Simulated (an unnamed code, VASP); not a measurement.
## K: VASP beside the unnamed code

INCAR

```
PREC = Accurate ; ENCUT = 600
EDIFF = 1E-6 ; ISMEAR = -1
SIGMA = 0.1 ; LREAL = F
LASPH = T ; NELM = 60
ALGO = Normal ; ISIF = 3
LWAVE = F ; LCHARG = F
GGA = RE ; IBRION = 2
NSW = 80 ; EDIFFG = -0.01
```

File KPOINTS:

```
regular mesh
0
Gamma
  6 6 6
```

POSCAR

```
K
1.0
    0.0000000000      4.5833978046      4.5833978046
    4.5833978046      0.0000000000      4.5833978046
    4.5833978046      4.5833978046      0.0000000000
K
2
Direct
    0.1250000000      0.1250000000      0.1250000000
    0.8750000000      0.8750000000      0.8750000000
```

Input for the unnamed code:

```yaml
crystal:
  lattice:
    - [0.0, 4.5833978046, 4.5833978046]
    - [4.5833978046, 0.0, 4.5833978046]
    - [4.5833978046, 4.5833978046, 0.0]
  atoms:
    - { symbol: K, position: [0.125, 0.125, 0.125] }
    - { symbol: K, position: [0.875, 0.875, 0.875] }
hamiltonian:
  xc: revpbe
  pseudopotentials:
    kind: paw
    paw:
      K: "pseudopotentials/K.paw"
basis:
  ecutwfc: 420
  fft_grid_basis: typed
kpoints:
  mp_grid: { grid: [6, 6, 6], shift: [0, 0, 0] }
magnetization:
  spin_polarized: false
scf:
  occupations: { method: fermi_dirac, width: 0.1 }
relax:
  max_steps: 60
  f_tol: 0.01
  cell: {}
```

Alike in both runs: task relaxation of cell and atoms; functional revPBE; k mesh 6 × 6 × 6; occupations fermi-dirac, width 0.1 eV; no spin polarisation.

```csv
,VASP,unnamed code
version,VASP 6.6.1,unnamed code
potentials or method,"VASP PAW PBE potentials, release 64 (K_sv), cutoff 600 eV","plane waves (420 eV) with PAW, scalar-relativistic"
valence electrons in the cell,18,18
```

```tsv
	VASP	unnamed code	unnamed code less VASP
relaxed volume (Å³/atom)	123.13	122.18	-0.948
relaxed length of the cell vector where the two differ most in proportion (Å)	7.036	7.018	-0.0181
```

VASP's potentials were made for PBE, not for revPBE.

Noted on VASP's run: the volume moved by over 15 %.

Run times:

- unnamed code: 5.1 s of wall time on 2 threads of an Intel Xeon Platinum 8488C (Sapphire Rapids).

Each run was timed once on a shared host, so it is rough. The unnamed code's time covers its whole relaxation, of 6 steps. The unnamed code was a development build. These times show the scale of the cost.
